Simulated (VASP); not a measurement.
B17N18 (a cell with a defect): single point with PBE

System: B17N18 (a cell with a defect).

```
CELL_PARAMETERS angstrom
7.49472 0.00000 0.00000
-3.74736 6.49062 0.00000
0.00000 0.00000 6.63570
ATOMIC_POSITIONS crystal
B 0.11049 0.55287 0.25000
B 0.11049 0.89095 0.25000
B 0.44238 0.22284 0.25000
B 0.44238 0.55287 0.25000
B 0.44444 0.88889 0.25000
B 0.78046 0.22284 0.25000
B 0.77778 0.55556 0.25000
B 0.78046 0.89095 0.25000
B 0.22190 0.11143 0.75000
B 0.22190 0.44381 0.75000
B 0.22207 0.77770 0.75000
B 0.55563 0.11127 0.75000
B 0.55535 0.44434 0.75000
B 0.55563 0.77770 0.75000
B 0.88952 0.11143 0.75000
B 0.88899 0.44434 0.75000
B 0.88899 0.77798 0.75000
N 0.11111 0.22222 0.75000
N 0.11106 0.55556 0.75000
N 0.11106 0.88884 0.75000
N 0.44450 0.22227 0.75000
N 0.44450 0.55556 0.75000
N 0.44444 0.88889 0.75000
N 0.77777 0.22227 0.75000
N 0.77778 0.55556 0.75000
N 0.77777 0.88884 0.75000
N 0.22709 0.10624 0.25000
N 0.22709 0.45418 0.25000
N 0.22237 0.77785 0.25000
N 0.55548 0.11096 0.25000
N 0.55677 0.44505 0.25000
N 0.55548 0.77785 0.25000
N 0.87915 0.10624 0.25000
N 0.88828 0.44505 0.25000
N 0.88828 0.77656 0.25000
```

This cell differs from its parent crystal: atoms taken out, then relaxed in part.

| Item | Value |
| --- | --- |
| Program | VASP 6.6.1 |
| Task | single point |
| Functional | PBE |
| Potentials or basis | VASP PAW PBE potentials, release 64 (B, N) |
| Cutoff | 520 eV |
| k mesh | 3 × 3 × 3 |
| Occupations | fermi-dirac, width 0.01 eV |
| Spin | collinear spin |

- Largest force: 0.013 eV/Å
- Net moment: 2.00 μB per cell
- Site moments: B +0.01, -0.01, -0.00, +0.00 (each value once); N -0.00, +0.45, +0.06, +0.01 (each value once) μB
- Valence electrons inside the program's atomic spheres: B 2.23, 2.21, 2.18, 2.19 (each value once); N 4.04, 3.87, 4.01 (each value once)

Forces on the atoms (eV/Å):
```
B   -0.008 -0.010  0.000
B   -0.013 -0.002  0.000
B   -0.005  0.012  0.000
B    0.008 -0.010  0.000
B    0.000  0.000  0.000
B    0.005  0.012  0.000
B    0.000  0.000  0.000
B    0.013 -0.002  0.000
B    0.000  0.000  0.000
B    0.000  0.000  0.000
B    0.002  0.001  0.000
B    0.000 -0.002  0.000
B   -0.001 -0.001  0.000
B   -0.002  0.001  0.000
B    0.000  0.000  0.000
B    0.001 -0.001  0.000
B    0.000  0.001  0.000
N    0.000  0.000  0.000
N    0.000  0.000  0.000
N    0.000  0.000  0.000
N    0.000  0.000  0.000
N    0.000  0.000  0.000
N    0.000  0.000  0.000
N    0.000  0.000  0.000
N    0.000  0.000  0.000
N    0.000  0.000  0.000
N   -0.004  0.002  0.000
N    0.000 -0.004  0.000
N    0.000  0.000  0.000
N    0.000  0.001  0.000
N   -0.002 -0.001  0.000
N    0.000  0.000  0.000
N    0.004  0.002  0.000
N    0.002 -0.001  0.000
N    0.000  0.003  0.000
```

Levels at points of the mesh, in eV from the Fermi level:
Spin up:
```csv
k point,band 68,band 69,band 70,band 71,band 72,band 73,band 74,band 75,band 76,band 77
"(0.00, 0.00, 0.00)",-1.30,-0.66,-0.66,-0.26,-0.26,3.51,3.51,4.15,4.25,4.86
```
Spin down:
```tsv
k point	band 66	band 67	band 68	band 69	band 70	band 71	band 72	band 73	band 74	band 75
(0.00, 0.00, 0.00)	-1.51	-1.47	-1.13	-0.48	-0.48	1.37	1.37	3.52	3.52	4.11
```

Wall time 110 s on 1 × NVIDIA H100 80GB with 1 thread of AMD EPYC 7R13 Processor (Zen 3) (shared host), peak memory 1.6 GiB.

Caveat: the cell carries a net charge on a neutralising background, which shifts energy and pressure; the cell differs from its parent crystal (atoms taken out, then relaxed in part); the cell is charged against a uniform background, so pressure and absolute levels hang on convention.
